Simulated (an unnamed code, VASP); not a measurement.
## CdH2O2: VASP beside the unnamed code

```xyz
5
Lattice="3.5155 0.0000 0.0000 -1.7578 3.0445 0.0000 0.0000 0.0000 4.7823" Properties=species:S:1:pos:R:3 pbc="T T T"
Cd    0.0000    0.0000    0.0000
H     1.7578    1.0148    2.6348
H     0.0000    2.0297    2.1474
O     1.7578    1.0148    3.6315
O     0.0000    2.0297    1.1507
```

Change from the starting cell: strain +0.000 along x and y, +0.030 along z, atoms carried along.

Alike in both runs: task single point; functional PBEsol; k mesh 9 × 9 × 6; occupations gaussian, width 0.05 eV; no spin polarisation.

```csv
,VASP,unnamed code
version,VASP 6.6.1,unnamed code
potentials or method,"VASP PAW PBE potentials, release 64 (Cd, H, O)","scalar-relativistic, plane waves, PAW"
plane-wave cutoff (eV),520,420
valence electrons in the cell,26,34
```

```tsv
	VASP	unnamed code	unnamed code less VASP
gap on the k mesh at the Fermi level (eV)	1.51	1.52	+0.013
least direct gap on the mesh (eV)	1.80	1.81	+0.012
pressure (GPa)	-4.2	-4.9	-0.69
traceless stress, the component that is largest in VASP (GPa)	-3.92	-4.21	-0.291
rms of the force components (eV/Å)	0.290	0.332	+0.0422
```

VASP's potentials were made for PBE, not for PBEsol. Atom by atom the forces differ by 0.043 eV/Å (rms over components). With one functional, cell and mesh, what is left measures potentials, basis and numerics. VASP's potentials hold 26 valence electrons a cell and the unnamed code's 34, so a difference there can come from the potentials and not from the codes.
